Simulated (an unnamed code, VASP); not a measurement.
One calculation of P, two programs

File INCAR:

```
SYSTEM = P
PREC = Accurate
ENCUT = 600
EDIFF = 1E-6
ISMEAR = 0
SIGMA = 0.2
LREAL = .False.
LASPH = .True.
NELM = 80
ALGO = Normal
ISIF = 3
LWAVE = .False.
LCHARG = .False.
GGA = PE
IBRION = 2
NSW = 80
EDIFFG = -0.025
```

KPOINTS

```
regular mesh
0
Gamma
  8 4 4
  0 0 0
```

Contents of POSCAR:

```
P
1.0
    0.0259644451      0.0230957860      2.3928459178
    4.8502771833     -0.0030934784      0.0519288901
   -0.0030934784      4.8476675258      0.0461915719
P
4
Direct
   -0.0090361564      0.0173892895     -0.0144560806
   -0.0057158586      0.0080667989      0.5076198535
   -0.0018074092      0.4952027617      0.0022680878
    0.0165594241      0.4793411500      0.5045681393
```

Input for the unnamed code:

```yaml
crystal:
  lattice:
    - [0.0259644451, 0.023095786, 2.3928459178]
    - [4.8502771833, -0.0030934784, 0.0519288901]
    - [-0.0030934784, 4.8476675258, 0.0461915719]
  atoms:
    - { symbol: P, position: [-0.0090361564, 0.0173892895, -0.0144560806] }
    - { symbol: P, position: [-0.0057158586, 0.0080667989, 0.5076198535] }
    - { symbol: P, position: [-0.0018074092, 0.4952027617, 0.0022680878] }
    - { symbol: P, position: [0.0165594241, 0.47934115, 0.5045681393] }
basis:
  ecutwfc: 420
kpoints:
  mp_grid: { grid: [8, 4, 4] }
hamiltonian:
  xc: pbe
scf:
  occupations: { method: gaussian, width: 0.2 }
  lower_state_search: "off"
output:
  forces: true
  stress: true
  eigenvalues: true
relax:
  adjacent_minimum: "off"
  f_tol: 0.025
  max_steps: 60
  cell: { stress_tol: 0.25 }
```

Change from the starting cell: cell x4, atoms moved at random (sigma 0.05 Å) and cell strained at random (1.5 %), then relaxed without symmetry.

Alike in both runs: task relaxation of cell and atoms; functional PBE; k mesh 8 × 4 × 4; occupations gaussian, width 0.2 eV; no spin polarisation.

|  | VASP | unnamed code |
| --- | --- | --- |
| version | VASP 6.6.1 | unnamed code |
| potentials or method | VASP PAW PBE potentials, release 64 (P) | scalar-relativistic, plane waves, PAW |
| plane-wave cutoff (eV) | 600 | 420 |
| valence electrons in the cell | 20 | 20 |

|  | VASP | unnamed code | unnamed code less VASP |
| --- | --- | --- | --- |
| gap on the k mesh at the Fermi level, each at its own relaxed structure (eV) | none | none | - |
| relaxed volume (Å³/atom) | 14.70 | 14.70 | -0.005 |
| relaxed length of the cell vector where the two differ most in proportion (Å) | 4.901 | 4.909 | +0.0079 |

A gap of «none» marks a metal or a gap that the smearing closes.

Cost of the runs:

|  | unnamed code | VASP |
| --- | --- | --- |
| wall time | 53 s | not given |
| run on | 1 thread | 1 core |
| processor | Arm Neoverse V2 | Intel Xeon 6975P-C (Granite Rapids) |
| launch command | `dft run input.yaml --threads 1 --pin off --max-ram 2048MiB --backend cpu --events-out ev --progress --plain --runs-dir out` | `mpirun -np 1 vasp_std > vasp.out` |

Each run was timed once on a host shared with other jobs, which can slow it. The unnamed code's time covers its whole relaxation, of 9 steps. The unnamed code was a development build. These times show the scale of the cost.
